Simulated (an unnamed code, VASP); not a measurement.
## Two plane-wave programs on K

File INCAR:

```
SYSTEM = K
PREC = Accurate
ENCUT = 520
EDIFF = 1E-6
ISMEAR = 0
SIGMA = 0.15
LREAL = .FALSE.
LASPH = .TRUE.
NELM = 60
ALGO = Fast
ISIF = 2
LWAVE = .FALSE.
LCHARG = .FALSE.
GGA = PS
NBANDS = 16
```

Contents of KPOINTS:

```
regular mesh
0
G
  12 12 6
  0 0 0
```

The input POSCAR:

```
K
1.0
    4.8100199806      0.0000000000      0.0000000000
   -2.4050099903      4.1655994959      0.0000000000
    0.0000000000      0.0000000000      7.8299713200
K
2
Direct
    0.3333333333      0.6666666667      0.2500000000
    0.6666666667      0.3333333333      0.7500000000
```

Input for the unnamed code:

```yaml
crystal:
  lattice:
    - [4.8100199806, 0.0, 0.0]
    - [-2.4050099903, 4.1655994959, 0.0]
    - [0.0, 0.0, 7.82997132]
  atoms:
    - { symbol: K, position: [0.3333333333, 0.6666666667, 0.25] }
    - { symbol: K, position: [0.6666666667, 0.3333333333, 0.75] }
basis:
  ecutwfc: 420
kpoints:
  mp_grid: { grid: [12, 12, 6] }
hamiltonian:
  xc: pbesol
scf:
  occupations: { method: gaussian, width: 0.15 }
output:
  forces: true
  stress: true
  eigenvalues: true
```

Change from the starting cell: strain +0.0100 x Voigt [1, 1, 0, 0, 0, 0], atoms carried along.

Alike in both runs: task single point; functional PBEsol; k mesh 12 × 12 × 6; occupations gaussian, width 0.15 eV; no spin polarisation.

|  | VASP | unnamed code |
| --- | --- | --- |
| version | VASP 6.6.1 | unnamed code |
| potentials or method | VASP PAW PBE potentials, release 64 (K_sv) | scalar-relativistic, plane waves, PAW |
| plane-wave cutoff (eV) | 520 | 420 |
| valence electrons in the cell | 18 | 18 |

|  | VASP | unnamed code | unnamed code less VASP |
| --- | --- | --- | --- |
| gap on the k mesh at the Fermi level (eV) | none | none | - |
| pressure (GPa) | -0.3 | -0.3 | +0.01 |

VASP's potentials were made for PBE, not for PBEsol. A gap of «none» marks a metal or a gap that the smearing closes. The functional is the same, so the differences come from potentials, cutoffs and numerics.

Run times:

|  | unnamed code | VASP |
| --- | --- | --- |
| wall time | 7.4 s | not given |
| run on | 1 thread | 1 core |
| processor | not recorded | AMD EPYC 7R43 (Zen 3) |
| launch command | `dft run input.yaml --threads 1 --pin off --max-ram 1228MiB --backend cpu --events-out ev --progress --plain --runs-dir out` | `mpirun -np 1 vasp_std > vasp.out` |

Each run was timed once on a shared host, so it is rough. A time includes anything else that the run computed. The unnamed code was a development build. These times show the scale of the cost.
